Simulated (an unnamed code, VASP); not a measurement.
**One calculation of Ge, two programs**

```xyz
2
Lattice="5.2347 0.0000 0.0000 -2.6173 4.5333 0.0000 0.0000 0.0000 4.1655" Properties=species:S:1:pos:R:3 pbc="T T T"
Ge    2.6173    1.5111    1.0414
Ge    0.0000    3.0222    3.1241
```

Alike in both runs: task single point; functional PBE; k mesh 9 × 9 × 8; occupations gaussian, width 0.1 eV; collinear spin.

|  | VASP | unnamed code |
| --- | --- | --- |
| version | VASP 6.6.1 | unnamed code |
| potentials or method | VASP PAW PBE potentials, release 64 (Ge_d) | scalar-relativistic, plane waves, PAW |
| plane-wave cutoff (eV) | 410 | 420 |
| valence electrons in the cell | 28 | 28 |

|  | VASP | unnamed code | unnamed code less VASP |
| --- | --- | --- | --- |
| gap on the k mesh at the Fermi level (eV) | none | none | - |
| net moment per atom (μB) | 0.00 | 0.00 | 0.000 |

A gap of «none» marks a metal or a gap that the smearing closes. The unnamed code's warnings: seeded moment not kept.

Cost of the runs:

- unnamed code: 27 s of wall time on 2 threads of an Arm Neoverse N1, started by `dft run input.yaml --threads 2 --pin off --max-ram 4096MiB --backend cpu --events-out ev --progress --plain --runs-dir out`.

Each run was timed once on a host shared with other jobs, which can slow it. A run may also have computed things that aren't shown. The unnamed code was a development build.
